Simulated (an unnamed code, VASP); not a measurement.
## Two plane-wave programs on Ti12HN12

```xyz
25
Lattice="5.9474 0.0000 0.0000 0.0000 5.9474 0.0000 0.0000 0.0000 21.6534" Properties=species:S:1:pos:R:3 pbc="T T T"
Ti    1.4868    1.4868    4.0000
Ti    1.4868    4.4605    4.0000
Ti    4.4605    1.4868    4.0000
Ti    4.4605    4.4605    4.0000
Ti    0.0000    0.0000    6.0668
Ti    0.0000    2.9737    6.0668
Ti    2.9737    0.0000    6.0668
Ti    2.9737    2.9737    6.0668
Ti    1.4868    1.4868    8.0462
Ti    1.4868    4.4605    8.0462
Ti    4.4605    1.4868    8.0462
Ti    4.4605    4.4605    8.0462
N     0.0000    0.0000    4.0000
N     0.0000    2.9737    4.0000
N     2.9737    0.0000    4.0000
N     2.9737    2.9737    4.0000
N     1.4868    1.4868    6.0343
N     1.4868    4.4605    6.0343
N     4.4605    1.4868    6.0343
N     4.4605    4.4605    6.0343
N     0.0000    0.0000    8.2534
N     0.0000    2.9737    8.2534
N     2.9737    0.0000    8.2534
N     2.9737    2.9737    8.2534
H     0.0000    0.4956   11.6534
```

Alike in both runs: task single point; functional PBE; dispersion D3(BJ); k mesh 5 × 5 × 1; occupations gaussian, width 0.1 eV; no spin polarisation.

|  | VASP | unnamed code |
| --- | --- | --- |
| version | VASP 6.6.1 | unnamed code |
| potentials or method | VASP PAW PBE potentials, release 64 (Ti_sv, N, H) | scalar-relativistic, plane waves, PAW |
| plane-wave cutoff (eV) | 520 | 420 |
| valence electrons in the cell | 205 | 205 |

VASP gave:

```
gap on the k mesh at the Fermi level (eV) : none
rms of the force components (eV/Å)        : 0.620
```

Q: Which values does the unnamed code return?

A: gap on the k mesh at the Fermi level (eV): none; rms of the force components (eV/Å): 0.616.

A gap of «none» marks a metal or a gap that the smearing closes. The unnamed code's warnings: vacuum below fermi, vacuum density over bound, xc potential rough in thin density.

How long it took:

|  | VASP | unnamed code |
| --- | --- | --- |
| wall time | not given | 121 s |
| run on | 1 core | 4 threads |
| processor | Intel Xeon 8259CL | Arm Neoverse V2 |
| launch command | `mpirun -np 1 vasp_std > vasp.out` | `dft run input.yaml --threads 4 --pin off --max-ram 12288MiB --backend cpu --events-out ev --progress --plain --runs-dir out` |

Each run was timed once on a host shared with other jobs, which can slow it. A run may also have computed things that aren't shown. The unnamed code was a development build.
